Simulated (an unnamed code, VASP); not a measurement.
RbSrCl3 in VASP and in the unnamed code

```
Rb Sr Cl
1.0
     5.69630    0.00000    0.00000
     0.00000    5.69630    0.00000
     0.00000    0.00000    5.69630
Rb Sr Cl
1 1 3
Direct
  0.50000 0.50000 0.50000
  0.00000 0.00000 0.00000
  0.50000 0.00000 0.00000
  0.00000 0.50000 0.00000
  0.00000 0.00000 0.50000
```

Alike in both runs: task single point; functional r2SCAN; k mesh 3 × 3 × 3; no spin polarisation.

|  | VASP | unnamed code |
| --- | --- | --- |
| version | VASP 6.6.1 | unnamed code |
| potentials or method | VASP PAW PBE potentials, release 64 (Rb_sv, Sr_sv, Cl), cutoff 550 eV | plane waves, PAW |
| occupations | gaussian, width 0.01 eV | fixed |
| valence electrons in the cell | 40 | 40 |

```tsv
	VASP	unnamed code	unnamed code less VASP
gap on the k mesh at the Fermi level (eV)	5.42	5.42	-0.004
```

VASP's potentials were made for PBE, not for r2SCAN.
